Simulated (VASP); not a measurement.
Set up this calculation in VASP 6.6.1, as the native input.

| Property | Result |
| --- | --- |
| Task | single point |
| Functional | PBE |
| Potentials or basis | VASP PAW PBE potentials, release 64 (Co) |
| Cutoff | 520 eV |
| k mesh | 1 × 1 × 8 |
| Occupations | tetrahedron |
| Spin | collinear spin, ferromagnetic start |
| Starting moments | [1.86, 1.86, 1.86, 1.86, 1.86, 1.86] μB |
| Dipole correction | no |
| Further INCAR settings | ALGO = Normal; EDIFF = 1e-06; NBANDS = 40 |

The structure of Co lies in POSCAR:

```
Co
1.0
   12.7000000000      0.0000000000      0.0000000000
    0.0000000000     12.9000000000      0.0000000000
    0.0000000000      0.0000000000      3.8160499033
Co
6
Direct
    0.4538504045      0.3721153819      0.2500000000
    0.3644221621      0.5248373999      0.2500000000
    0.5505606928      0.5287018142      0.2500000000
    0.4494393072      0.4712981858      0.7500000000
    0.6355778379      0.4751626001      0.7500000000
    0.5461495955      0.6278846181      0.7500000000
```

These files were run (other wordings do the same):

INCAR

```
SYSTEM = Co
ALGO     = Normal         ! electronic algorithm
EDIFF    = 1E-6           ! SCF threshold, eV
ENCUT    = 520            ! plane-wave cutoff, eV
GGA      = PE             ! functional
GGA_COMPAT= .FALSE.      
ISIF     = 2              ! what is computed and relaxed
ISMEAR   = -4             ! smearing method
ISPIN    = 2              ! spin polarisation
LASPH    = .TRUE.         ! aspherical terms in the spheres
LCHARG   = .FALSE.        ! write CHGCAR
LMAXMIX  = 4              ! l up to which the mixer works
LORBIT   = 11             ! projections on sites
LREAL    = .FALSE.        ! projectors in reciprocal space
LWAVE    = .FALSE.        ! write WAVECAR
MAGMOM   = 1.86 1.86 1.86 1.86 1.86 1.86 ! initial moments
NBANDS   = 40             ! bands
NELM     = 200            ! most SCF steps
PREC     = Accurate       ! precision mode
SIGMA    = 0.05           ! smearing width, eV
```

KPOINTS

```
k-points
0
G
  1 1 8
  0 0 0
```

Potentials or basis: VASP PAW PBE potentials, release 64 (Co).

Command:

```sh
$ cat potpaw_PBE.64/Co/POTCAR > POTCAR
$ mpirun -np 1 vasp_std > vasp.out
```

Results of the run:

* Largest force: 0.014 eV/Å
* Net moment: 11.42 μB per cell
* Site moments: Co +2.00, +1.58 (each value once) μB
* Valence electrons inside the program's atomic spheres: Co 8.01, 8.35 (each value once)

Caveat: tetrahedron occupations give inexact forces and stress in metals.

Wall time 9.7 min on 1 thread of Oxide Virtual Turin-like Processor, on a shared host, peak memory 0.78 GiB.
